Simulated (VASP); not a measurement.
# As7P9 (P1) in VASP: single point with HSE06

Aim: the single point of As7P9 with HSE06.

Everything below comes from runs of VASP 6.6.1. Logs are shortened: lines on timing, memory, paths and dates and some standing lists are left out, and cuts for length are marked.

## 1. The cell of the first run

The typed cell holds 16 atoms: a = 6.947 Å, b = 7.030 Å, c = 7.440 Å, α = 68.82°, β = 69.30°, γ = 75.26°.

## 2. Single point, HSE06

POSCAR reads:

```
As7P9
1.0
    1.7372570943      5.2267595936      4.2329303582
    1.7339491519      5.2837824145     -4.3004310882
   -5.2514778632      5.2700105296     -0.0361123705
P As
9 7
Direct
    0.1089571765      0.0361143210      0.0627321094
    0.3507287468      0.3077733939      0.5541037203
    0.0886223348      0.5115370122      0.1960475281
    0.3198135841      0.7545808511      0.7078737071
    0.8396503465      0.2706807899      0.6887257632
    0.1347599646      0.2197096264      0.4453811282
    0.3771694336      0.4623748647      0.9476721572
    0.1794827674      0.7370520578      0.2892704712
    0.9389039131      0.4719515226      0.8015165255
    0.6259968978      0.5562202197      0.0432182917
    0.8820891200      0.7890683238      0.5546017347
    0.5524730046      0.0160636100      0.1966194307
    0.6234229888      0.6841393348      0.4535909084
    0.8848621462      0.9474043017      0.9367504682
    0.6735913785      0.2376392372      0.3177998553
    0.4194761970      0.9976905331      0.8040962012
```

INCAR.step1 reads:

```
SYSTEM = As7P9
PREC = Accurate
ENCUT = 520
EDIFF = 1E-5
ISMEAR = 0
SIGMA = 0.01
LREAL = Auto
LASPH = .True.
NELM = 60
ALGO = Normal
ISIF = 2
LWAVE = .True.
LCHARG = .False.
GGA = PE
NBANDS = 54
KPAR = 2
```

INCAR.step2 reads:

```
SYSTEM = As7P9
PREC = Accurate
ENCUT = 520
EDIFF = 1E-6
ISMEAR = 0
SIGMA = 0.01
LREAL = Auto
LASPH = .True.
NELM = 60
ALGO = Normal
ISIF = 2
LWAVE = .False.
LCHARG = .False.
GGA = PE
LHFCALC = .True.
HFSCREEN = 0.2079
PRECFOCK = Fast
ISTART = 1
NBANDS = 54
KPAR = 2
```

KPOINTS reads:

```
Automatic mesh
0
Gamma
  2 2 2
  0 0 0
```

Potentials or basis: VASP PAW PBE potentials, release 64 (P, As).

Run with:

```console
> cat potpaw_PBE.64/P/POTCAR potpaw_PBE.64/As/POTCAR > POTCAR
> cp INCAR.step1 INCAR
> mpirun -np 2 vasp_std > vasp.out
> cp INCAR.step2 INCAR
> mpirun -np 2 vasp_std > vasp.out
```

OUTCAR:

```text
SYSTEM = As7P9
   PREC = Accurate
   ENCUT = 520
   EDIFF = 1E-6
   ISMEAR = 0
   LREAL = Auto
   LASPH = .True.
   NELM = 60
   ISIF = 2
   GGA = PE
   LHFCALC = .True.
   HFSCREEN = 0.2079
   PRECFOCK = Fast
   ISTART = 1

 ion  position               nearest neighbor table
   1  0.109  0.036  0.063-   8 2.24  16 2.36  14 2.37
   2  0.351  0.308  0.554-   6 2.23  16 2.37  15 2.37
   3  0.089  0.512  0.196-   8 2.24   7 2.25   6 2.26
   4  0.320  0.755  0.708-   7 2.24  13 2.37  16 2.40
   5  0.840  0.271  0.689-   9 2.22   6 2.25  14 2.38
   6  0.135  0.220  0.445-   2 2.23   5 2.25   3 2.26
[... 8 lines left out ...]
  15  0.674  0.238  0.318-   2 2.37  10 2.47  12 2.48
  16  0.419  0.998  0.804-   1 2.36   2 2.37   4 2.40

  LATTYP: Found a triclinic cell.
 ALAT       =     8.1895673127
 B/A-ratio  =     1.3891518017
 C/A-ratio  =     0.9993421148
 COS(alpha) =     0.0009729785
 COS(beta)  =     0.4567578394
 COS(gamma) =     0.7892981872

  Lattice vectors:

 A1 = (   6.9887349575,  -0.0432509360,   4.2690427287)
 A2 = (   5.2547858056,  -5.3270333505,   8.5694738169)
 A3 = (   6.9854270151,   0.0137718849,  -4.2643187177)

Analysis of symmetry for initial positions (statically):
=====================================================================
 Subroutine PRICEL returns:
 Original cell was already a primitive cell.

 Routine SETGRP: Setting up the symmetry group for a
 triclinic supercell.

 Subroutine GETGRP returns: Found  1 space group operations
 (whereof  1 operations were pure point group operations)
 out of a pool of  2 trial point group operations.

The static configuration has the point symmetry C_1 .

Analysis of symmetry for dynamics (positions and initial velocities):
=====================================================================
 Subroutine PRICEL returns:
 Original cell was already a primitive cell.

 Routine SETGRP: Setting up the symmetry group for a
 triclinic supercell.

 Subroutine GETGRP returns: Found  1 space group operations
 (whereof  1 operations were pure point group operations)
 out of a pool of  2 trial point group operations.

The dynamic configuration has the point symmetry C_1 .

 Subroutine INISYM returns: Found  1 space group operations
 (whereof  1 operations are pure point group operations),
 and found     1 'primitive' translations

----------------------------------------------------------------------------------------

                                     Primitive cell

  volume of cell :     313.5411

  direct lattice vectors                    reciprocal lattice vectors
     1.737257094  5.226759594  4.232930358     0.071673239  0.072227324  0.117641977
     1.733949152  5.283782415 -4.300431088     0.071749245  0.070696960 -0.116742506
    -5.251477863  5.270010530 -0.036112370    -0.143021761  0.047236677  0.000371094

  length of vectors
     6.946565877  7.029839529  7.439914975     0.155542516  0.154190879  0.150620934

  position of ions in fractional coordinates (direct lattice)
     0.108957176  0.036114321  0.062732109
     0.350728747  0.307773394  0.554103720
     0.088622335  0.511537012  0.196047528
     0.319813584  0.754580851  0.707873707
     0.839650347  0.270680790  0.688725763
     0.134759965  0.219709626  0.445381128
[... 8 lines left out ...]
     0.673591378  0.237639237  0.317799855
     0.419476197  0.997690533  0.804096201

  ion indices of the primitive-cell ions
   primitive index   ion index
                 1           1
                 2           2
                 3           3
                 4           4
                 5           5
                 6           6
[... 8 lines left out ...]
                15          15
                16          16

----------------------------------------------------------------------------------------

 KPOINTS: Automatic mesh

Automatic generation of k-mesh.
 Grid dimensions read from file:
 generate k-points for:    2    2    2

 Generating k-lattice:

  Cartesian coordinates                     Fractional coordinates (reciprocal lattice)
     0.035836620  0.036113662  0.058820989     0.500000000 -0.000000000  0.000000000
     0.035874623  0.035348480 -0.058371253     0.000000000  0.500000000 -0.000000000
    -0.071510881  0.023618339  0.000185547     0.000000000  0.000000000  0.500000000

  Length of vectors
     0.077771258  0.077095439  0.075310467

  Shift w.r.t. Gamma in fractional coordinates (k-lattice)
     0.000000000  0.000000000  0.000000000

 Subroutine IBZKPT returns following result:
 ===========================================

 Found      8 irreducible k-points:

 Following reciprocal coordinates:
            Coordinates               Weight
  0.000000  0.000000  0.000000      1.000000
  0.500000  0.000000  0.000000      1.000000
  0.000000  0.500000  0.000000      1.000000
  0.500000  0.500000  0.000000      1.000000
  0.000000 -0.000000  0.500000      1.000000
  0.500000  0.000000  0.500000      1.000000
  0.000000  0.500000  0.500000      1.000000
  0.500000  0.500000  0.500000      1.000000
   k-points           NKPTS =      8   k-points in BZ     NKDIM =      8   number of bands    NBANDS=     54
   number of dos      NEDOS =    301   number of ions     NIONS =     16
   total plane-waves  NPLWV = 163296
   dimension x,y,z NGX =    54 NGY =   54 NGZ =   56
   dimension x,y,z NGXF=   108 NGYF=  108 NGZF=  112
   ions per type =               9   7
   NGX,Y,Z   is equivalent  to a cutoff of  12.92, 12.77, 12.51 a.u.
   NGXF,Y,Z  is equivalent  to a cutoff of  25.85, 25.54, 25.03 a.u.
 SYSTEM =  As7P9
   PREC   = accura    normal or accurate (medium, high low for compatibility)
   ISTART =      1    job   : 0-new  1-cont  2-samecut
   ICHARG =      0    charge: 1-file 2-atom 10-const
   ISPIN  =      1    spin polarized calculation?
   LNONCOLLINEAR =      F non collinear calculations
   LSORBIT =      F    spin-orbit coupling
   LASPH  =      T    aspherical Exc in radial PAW
   ENCUT  =  520.0 eV  38.22 Ry    6.18 a.u.  12.92 13.07 13.83*2*pi/ulx,y,z
   NELM   =     60;   NELMIN=  2; NELMDL=  0     # of ELM steps
   EDIFF  = 0.1E-05   stopping-criterion for ELM
   LREAL  =      T    real-space projection
   EDIFFG = 0.1E-04   stopping-criterion for IOM
   NSW    =      0    number of steps for IOM
   IBRION =     -1    ionic relax: 0-MD 1-quasi-New 2-CG
   NFREE  =      0    steps in history (QN), initial steepest desc. (CG)
   ISIF   =      2    stress and relaxation
   ISYM   =      3    0-nonsym 1-usesym 2-fastsym
   POTIM  = 0.5000    time-step for ionic-motion
   TEBEG  =    0.0;   TEEND  =   0.0 temperature during run
   PSTRESS=    0.0 pullay stress
   NELECT =      80.0000    total number of electrons
   NUPDOWN=      -1.0000    fix difference up-down
   EMIN   =  10.00;   EMAX   =-10.00  energy-range for DOS
   EFERMI =   0.00;   METHOD = LEGACY
   ISMEAR =     0;   SIGMA  =   0.01  broadening in eV -4-tet -1-fermi 0-gaus
   EFERMI_NEDOS =   21; number of points for ismear=-14 and -15
   IALGO  =     38    algorithm
   IMIX   =      1    mixing-type and parameters
     AMIX     =   0.40;   BMIX     =  1.00
     AMIX_MAG =   1.60;   BMIX_MAG =  1.00
  volume/ion in A,a.u.               =      19.60       132.24
  Fermi-wavevector in a.u.,A,eV,Ry     =   1.038341  1.962180 14.669148  1.078152
  Thomas-Fermi vector in A             =   2.172821
   LORBIT       =      0    0 simple, 1 ext, 2 COOP (PROOUT), +10 PAW based schemes
   GGA     = PE    functional components
   LHFCALC =     T    Hartree Fock is set to
   PRECFOCK=fast      Normal, Fast or Accurate (Low or Medium for compatibility)
   ENCUT4O =  -1.0   cutoff for four orbital integrals eV
   NKREDX  =     1    reduce k-point grid by
   NKREDY  =     1    reduce k-point grid by
   NKREDZ  =     1    reduce k-point grid by
   AEXX    =    0.2500 exact exchange contribution
   HFSCREEN=    0.2079 screening length (either q_TF or 0.3 A-1)
   HFSCREENC=   0.2079 screening length for correlation (either q_TF or 0.3 A-1)
   ENCUTFOCK=  -1.0 apply spherical cutoff to Coloumb kernel
   IVDW    =     0    specifies the selected vdW correction
   LEPSILON=     F    determine dielectric tensor
   LRPA    =     F    only Hartree local field effects (RPA)
 non-spin polarized calculation
 Gauss-broadening in eV      SIGMA  =   0.01
  energy-cutoff  :      520.00
  volume of cell :      313.54
 maximum number of plane-waves:      8466
 NGX is ok and might be reduce to    54

 number of electron      79.9999999 magnetization

 Free energy of the ion-electron system (eV)
  ---------------------------------------------------
  ext. energy  EPLUGINS =         0.00000000
  ---------------------------------------------------
  free energy    TOTEN  =       -96.37354191 eV

  energy without entropy =      -96.37354191  energy(sigma->0) =      -96.37354191

 E-fermi :   5.9911     XC(G=0):  -8.3587

 val. band max:        5.8843211441   @ k =   0.5000   0.5000   0.5000
 cond. band min:       6.2124837970   @ k =   0.5000   0.5000   0.5000
 fundamental gap:      0.3281626529
 Fermi energy:         5.9910946230

 k-point     1 :       0.0000    0.0000    0.0000
  band No.  band energies     occupation
      1     -11.1887      2.00000
      2      -8.8434      2.00000
      3      -8.7154      2.00000
      4      -8.6622      2.00000
      5      -8.6438      2.00000
      6      -8.0926      2.00000
[... 44 lines left out ...]
     51       8.7176      0.00000
     52       9.7932      0.00000

 k-point     2 :       0.5000    0.0000    0.0000
  band No.  band energies     occupation
      1     -10.6204      2.00000
      2     -10.2844      2.00000
      3      -8.9132      2.00000
      4      -8.7222      2.00000
      5      -8.1733      2.00000
      6      -7.9771      2.00000
[... 44 lines left out ...]
     51       9.3030      0.00000
     52       9.4663      0.00000

 k-point     3 :       0.0000    0.5000    0.0000
  band No.  band energies     occupation
      1     -10.5829      2.00000
      2     -10.3637      2.00000
      3      -8.8414      2.00000
      4      -8.7574      2.00000
      5      -8.0928      2.00000
      6      -8.0318      2.00000
[... 44 lines left out ...]
     51       9.3717      0.00000
     52       9.5622      0.00000

 k-point     4 :       0.5000    0.5000    0.0000
  band No.  band energies     occupation
      1     -10.2140      2.00000
      2     -10.1207      2.00000
      3      -9.4780      2.00000
      4      -9.4132      2.00000
      5      -7.8210      2.00000
      6      -7.7988      2.00000
[... 44 lines left out ...]
     51       9.1681      0.00000
     52       9.2328      0.00000

 k-point     5 :       0.0000   -0.0000    0.5000
  band No.  band energies     occupation
      1     -10.4391      2.00000
      2     -10.3951      2.00000
      3      -9.2849      2.00000
      4      -9.2772      2.00000
      5      -7.6028      2.00000
      6      -7.5256      2.00000
[... 44 lines left out ...]
     51       9.0340      0.00000
     52       9.2204      0.00000

 k-point     6 :       0.5000    0.0000    0.5000
  band No.  band energies     occupation
      1     -10.4473      2.00000
      2     -10.2091      2.00000
      3      -9.1349      2.00000
      4      -9.0542      2.00000
      5      -8.4076      2.00000
      6      -8.1587      2.00000
[... 44 lines left out ...]
     51       9.5917      0.00000
     52       9.7069      0.00000

 k-point     7 :       0.0000    0.5000    0.5000
  band No.  band energies     occupation
      1     -10.5129      2.00000
      2     -10.1307      2.00000
      3      -9.2154      2.00000
      4      -9.0284      2.00000
      5      -8.3291      2.00000
      6      -8.1952      2.00000
[... 44 lines left out ...]
     51       9.5646      0.00000
     52       9.6573      0.00000

 k-point     8 :       0.5000    0.5000    0.5000
  band No.  band energies     occupation
      1     -10.7862      2.00000
      2      -8.9714      2.00000
      3      -8.8338      2.00000
      4      -8.7951      2.00000
      5      -8.7749      2.00000
      6      -8.6963      2.00000
[... 44 lines left out ...]
     51       9.7522      0.00000
     52       9.8445      0.00000
 [bands above 52 left out]

------------------------ aborting loop because EDIFF is reached ----------------------------------------

  FORCE on cell =-STRESS in cart. coord.  units (eV):
  Direction    XX          YY          ZZ          XY          YZ          ZX
  --------------------------------------------------------------------------------------
  -------------------------------------------------------------------------------------
  Total       -2.1241948      1.7534803     -0.1871450     -0.4738367      0.4048646      0.0178701
  in kB      -10.8545151      8.9601852     -0.9563002     -2.4212786      2.0688353      0.0913150
  external PRESSURE =      -0.9502100 kB  Pullay stress =       0.0000000 kB

 VOLUME and BASIS-vectors are now :
 -----------------------------------------------------------------------------
  energy-cutoff  :      520.00
  volume of cell :      313.54
      direct lattice vectors                 reciprocal lattice vectors
     1.737257094  5.226759594  4.232930358     0.071673239  0.072227324  0.117641977
     1.733949152  5.283782415 -4.300431088     0.071749245  0.070696960 -0.116742506
    -5.251477863  5.270010530 -0.036112370    -0.143021761  0.047236677  0.000371094

 POSITION                                       TOTAL-FORCE (eV/Angst)
 -----------------------------------------------------------------------------------
     -0.07753      1.09091      0.30364         0.056115     -0.335048      0.282554
     -1.76689      6.37951      0.14104         0.032287     -0.296693      0.349496
      0.01140      4.19923     -1.83178        -0.002167      0.280189      0.256937
     -1.85338      9.38913     -1.91684        -0.014071      0.319774      0.277186
     -1.68879      9.44846      2.36527        -0.014524      0.272260      0.276521
     -1.72383      4.21242     -0.39050        -0.018598      0.252090     -0.284197
[... 8 lines left out ...]
     -0.08666      6.45114      1.81784         0.029879     -0.308698     -0.269090
     -1.76401     11.70168     -2.54392        -0.033545     -0.327930     -0.246683
 -----------------------------------------------------------------------------------
    total drift:                                0.004995     -0.013555     -0.003927

  FREE ENERGIE OF THE ION-ELECTRON SYSTEM (eV)
  ---------------------------------------------------
  free  energy   TOTEN  =       -96.3735419080 eV

  energy  without entropy=      -96.3735419080  energy(sigma->0) =      -96.37354191
```

Wall time 19 min (2 MPI ranks of Intel Xeon Platinum 8259CL at 2.50GHz (Skylake/Cascade Lake), shared host); peak memory 0.59 GiB.

What came out:

| Property | Result |
| --- | --- |
| Free energy | -96.3735 eV |
| Pressure | -0.1 GPa |
| Largest force | 0.463 eV/Å |
| Band gap on the k mesh | 0.33 eV |

Forces on the atoms (eV/Å):
```
P    0.056 -0.335  0.283
P    0.032 -0.297  0.349
P   -0.002  0.280  0.257
P   -0.014  0.320  0.277
P   -0.015  0.272  0.277
P   -0.019  0.252 -0.284
P    0.013  0.304 -0.257
P    0.000 -0.207 -0.306
P    0.045 -0.247 -0.365
As  -0.010 -0.345  0.260
As  -0.017 -0.385  0.235
As  -0.023  0.349  0.303
As  -0.002  0.348 -0.267
As  -0.040  0.327 -0.247
As   0.030 -0.309 -0.269
As  -0.034 -0.328 -0.247
```

Caveat: the k points lie up to 0.49 Å⁻¹ apart; the PAW data sets were made with another functional, which shifts forces and pressure a little. A k mesh can miss the band edges.
